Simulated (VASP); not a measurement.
Write the native input for VASP 6.6.1 that does the following.

```
Task                   : single point
Functional             : PBEsol
Potentials or basis    : VASP PAW PBE potentials, release 64 (Rh_pv)
Cutoff                 : 520 eV
k mesh                 : 24 × 24 × 14
Occupations            : gaussian, width 0.15 eV
Spin                   : no spin polarisation
Dipole correction      : no
Further INCAR settings : ALGO = Fast; EDIFF = 1e-07; NBANDS = 22
```

The structure of Rh lies in POSCAR:

```
Rh
1.0
    2.6887360848      0.0000000000      0.0000000000
   -1.3443680424      2.3285137535      0.0000000000
    0.0000000000      0.0000000000      4.3290202437
Rh
2
Direct
    0.5550900781      0.3333333333      0.6807002548
    0.3333333333      0.6666666667      0.2500000000
```

This cell differs from its parent crystal: atom 1 (Rh) moved by (-0.300, -0.300) A along x and z.

The input as run:

INCAR

```
ALGO = Fast
EDIFF = 1E-7
ENCUT = 520
GGA = PS
ISIF = 2
ISMEAR = 0
KPAR = 4
LASPH = True
LCHARG = False
LREAL = False
LWAVE = False
NBANDS = 22
NELM = 100
PREC = Accurate
SIGMA = 0.15
```

KPOINTS

```
k-points
0
Gamma
  24 24 14
```

Potentials or basis: VASP PAW PBE potentials, release 64 (Rh_pv).

Launch:

```sh
$ cat potpaw_PBE.64/Rh_pv/POTCAR > POTCAR
$ mpirun -np 4 vasp_std > vasp.out
```

Results of the run:

```json
{
  "Pressure": "20.3 GPa",
  "Largest force": "5.073 eV/Å",
  "Band gap on the k mesh": "zero (bands 15 and 16 overlap by 2.01 eV)"
}
```

Caveat: the cell differs from its parent crystal (atom 1 (Rh) moved by (-0.300, -0.300) A along x and z); the stress differs along the axes, from 12 to 33 GPa; the PAW data sets were made with another functional, which shifts forces and pressure a little.

It took 13 min on 4 MPI ranks on Oxide Virtual Turin-like Processor (shared host), peak memory 1.7 GiB a rank.
